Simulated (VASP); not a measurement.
A run of VASP 6.6.1 is set up as follows.

File INCAR:

```
SYSTEM = RaBr2
PREC     = Accurate       ! precision mode
ENCUT    = 520            ! plane-wave cutoff, eV
EDIFF    = 1E-6           ! SCF threshold, eV
ISMEAR   = 0              ! smearing method
SIGMA    = 0.05           ! smearing width, eV
LREAL    = .False.        ! projectors in reciprocal space
LASPH    = .True.         ! aspherical terms in the spheres
NELM     = 100            ! most SCF steps
ALGO     = Normal         ! electronic algorithm
ISIF     = 2              ! what is computed and relaxed
LWAVE    = .False.        ! write WAVECAR
LCHARG   = .False.        ! write CHGCAR
GGA      = PE             ! functional
NBANDS   = 19             ! bands
```

Contents of KPOINTS:

```
Automatic mesh
0
Gamma
  6 6 4
  0 0 0
```

The input POSCAR:

```
RaBr2
1.0
    5.0298706133      0.0000000000      0.0000000000
   -2.5149353067      4.3559957289      0.0000000000
    0.0000000000      0.0000000000      8.1142252347
Ra Br
1 2
Direct
    0.0000000000      0.0000000000      0.0000000000
    0.3333333333      0.6666666667      0.2520000000
    0.6666666667      0.3333333333      0.7480000000
```

Potentials or basis: VASP PAW PBE potentials, release 64 (Ra_sv, Br).

Run with:

```bash
$ cat potpaw_PBE.64/Ra_sv/POTCAR potpaw_PBE.64/Br/POTCAR > POTCAR
$ mpirun -np 1 vasp_std > vasp.out
```

Question: Estimate the pressure.

Answer: -2.2 GPa.

Question: Predict the band gap on the k mesh.

Answer: 3.89 eV.

Question: What does it give for the largest force?

Answer: 0.913 eV/Å.

Forces on the atoms (eV/Å):
```
Ra   0.000  0.000  0.000
Br   0.000  0.000 -0.913
Br   0.000  0.000  0.913
```

Caveat: spin-orbit coupling is left out, which moves the levels of the heavy elements; this functional lacks dispersion, which binds layers or chains, so the pressure and a relaxed spacing across them are unreliable. A k mesh can miss the band edges.

The PBE single point behind this (3 atoms in its input) took 66 s (wall time) on one MPI rank of Intel Xeon Platinum 8488C (Sapphire Rapids). The host was shared with other jobs.
